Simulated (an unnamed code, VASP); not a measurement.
# BaTiO3: VASP beside the unnamed code

```xyz
5
Lattice="3.9699 0.0000 0.0000 0.0000 3.9699 0.0000 0.0000 0.0000 3.9699" Properties=species:S:1:pos:R:3 pbc="T T T"
Ba    1.9849    1.9849    1.9849
Ti    0.0000    0.0000    0.0000
O     1.9849    0.0000    0.0000
O     0.0000    1.9849    0.0000
O     0.0000    0.0000    1.9849
```

Alike in both runs: functional PBEsol; k mesh 8 × 8 × 8; occupations gaussian, width 0.02 eV; no spin polarisation.

The unnamed code relaxed the structure, and its values are those at the end. VASP's run is a single point on that final structure, the one shown.

|  | VASP | unnamed code |
| --- | --- | --- |
| version | VASP 6.6.1 | unnamed code |
| potentials or method | VASP PAW PBE potentials, release 64 (Ba_sv, Ti_sv, O) | scalar-relativistic, plane waves, PAW |
| plane-wave cutoff (eV) | 600 | 420 |
| valence electrons in the cell | 40 | 40 |

VASP gave:

| Item | Value |
| --- | --- |
| gap on the k mesh at the Fermi level (eV) | 1.75 |
| least direct gap on the mesh (eV) | 1.87 |
| pressure (GPa) | 1.9 |

Q: Estimate the unnamed code's values.

A: gap on the k mesh at the Fermi level (eV): 1.82; least direct gap on the mesh (eV): 1.89; pressure (GPa): 0.0.

VASP's potentials were made for PBE, not for PBEsol.

Spin-orbit coupling is off throughout.

Run times:

|  | VASP | unnamed code |
| --- | --- | --- |
| wall time | not given | 81 s |
| run on | 1 core | 1 thread |
| processor | Intel Xeon 8259CL | AMD EPYC (Zen 3) |
| launch command | `mpirun -np 1 vasp_std > vasp.out` | `dft run input.yaml --threads 1 --pin off --max-ram 3072MiB --backend cpu --events-out ev --progress --plain --runs-dir out` |

Each run was timed once on a shared host, so it is rough. The unnamed code's time covers its whole relaxation, of 6 steps. The unnamed code was a development build. These times show the scale of the cost.
